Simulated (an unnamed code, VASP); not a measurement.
## Two plane-wave programs on Te2Mo

```
CELL_PARAMETERS angstrom
3.56023 0.00000 0.00000
-1.78012 3.08325 0.00000
0.00000 0.00000 17.52406
ATOMIC_POSITIONS crystal
Te 0.33028 0.66055 0.89879
Te 0.33028 0.66055 0.10308
Mo 0.00000 0.00000 0.00000
```

Change from the starting cell: all Te atoms moved +0.025 Å, as atom 1 towards its neighbour atom 3 (Mo) at 2.726 Å.

Alike in both runs: task single point; functional r2SCAN; k mesh 12 × 12 × 2; occupations gaussian, width 0.05 eV; no spin polarisation.

|  | VASP | unnamed code |
| --- | --- | --- |
| version | VASP 6.6.1 | unnamed code |
| potentials or method | VASP PAW PBE potentials, release 64 (Te, Mo_sv) | scalar-relativistic, plane waves, PAW |
| plane-wave cutoff (eV) | 520 | 500 |
| valence electrons in the cell | 26 | 46 |

The unnamed code gave:

- gap on the k mesh at the Fermi level (eV): 1.12
- least direct gap on the mesh (eV): 1.12
- rms of the force components (eV/Å): 0.185

Task: What did VASP give for the same quantities?

Result: gap on the k mesh at the Fermi level (eV): 1.13; least direct gap on the mesh (eV): 1.13; rms of the force components (eV/Å): 0.185.

VASP's potentials were made for PBE, not for r2SCAN. Atom by atom the forces differ by 0.013 eV/Å (rms over components). VASP's potentials hold 26 valence electrons a cell and the unnamed code's 46, so a difference there can come from the potentials and not from the codes.

Spin-orbit coupling is off throughout.

Cost of the runs:

|  | VASP | unnamed code |
| --- | --- | --- |
| wall time | not given | 47 s |
| run on | 1 core | 1 thread |
| processor | Intel Xeon Platinum 8488C (Sapphire Rapids) | virtual AMD Turin (Zen 5) |
| launch command | `mpirun -np 1 vasp_std > vasp.out` | `dft run input.yaml --threads 1 --pin off --max-ram 2560MiB --backend cpu --events-out ev --progress --plain --runs-dir out` |

Each time is that of a single run on a shared host, so it is rough. A time includes anything else that the run computed. The unnamed code was a development build. These times show the scale of the cost.
